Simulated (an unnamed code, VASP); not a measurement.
# Rb3Mg in VASP and in the unnamed code

The input INCAR:

```
PREC = Accurate ; ENCUT = 520
EDIFF = 1E-7 ; ISMEAR = -1
SIGMA = 0.1 ; LREAL = False
LASPH = True ; NELM = 80
ALGO = Normal ; ISIF = 2
LWAVE = False ; LCHARG = False
GGA = PE ; NBANDS = 22
```

KPOINTS

```
Automatic mesh
0
Gamma
  5 5 5
```

POSCAR

```
Rb3Mg
1.0
   -3.2272670000      3.2272670000      6.1875740000
    3.2272670000     -3.2272670000      6.1875740000
    3.2272670000      3.2272670000     -6.1875740000
Rb Mg
3 1
Direct
    0.5000000000      0.5000000000      0.0000000000
    0.7500000000      0.2500000000      0.5000000000
    0.2500000000      0.7500000000      0.5000000000
    0.0000000000      0.0000000000      0.0000000000
```

Input for the unnamed code:

```yaml
crystal:
  lattice:
    - [-3.227267, 3.227267, 6.187574]
    - [3.227267, -3.227267, 6.187574]
    - [3.227267, 3.227267, -6.187574]
  atoms:
    - { symbol: Rb, position: [0.5, 0.5, 0.0] }
    - { symbol: Rb, position: [0.75, 0.25, 0.5] }
    - { symbol: Rb, position: [0.25, 0.75, 0.5] }
    - { symbol: Mg, position: [0.0, 0.0, 0.0] }
basis:
  ecutwfc: 420.0
kpoints:
  mp_grid:
    grid: [5, 5, 5]
hamiltonian:
  xc: pbe
scf:
  occupations:
    method: fermi_dirac
    width: 0.1
output:
  stress: true
```

Alike in both runs: task single point; functional PBE; k mesh 5 × 5 × 5; occupations fermi-dirac, width 0.1 eV; no spin polarisation.

|  | VASP | unnamed code |
| --- | --- | --- |
| version | VASP 6.6.1 | unnamed code |
| potentials or method | VASP PAW PBE potentials, release 64 (Rb_sv, Mg), cutoff 520 eV | plane waves, PAW |
| valence electrons in the cell | 29 | 37 |

|  | VASP | unnamed code | unnamed code less VASP |
| --- | --- | --- | --- |
| pressure (GPa) | 0.0 | 0.0 | 0.00 |
| traceless stress, the component that is largest in VASP (GPa) | -0.06 | -0.06 | 0.000 |

VASP's potentials hold 29 valence electrons a cell and the unnamed code's 37, so a difference there can come from the potentials and not from the codes.
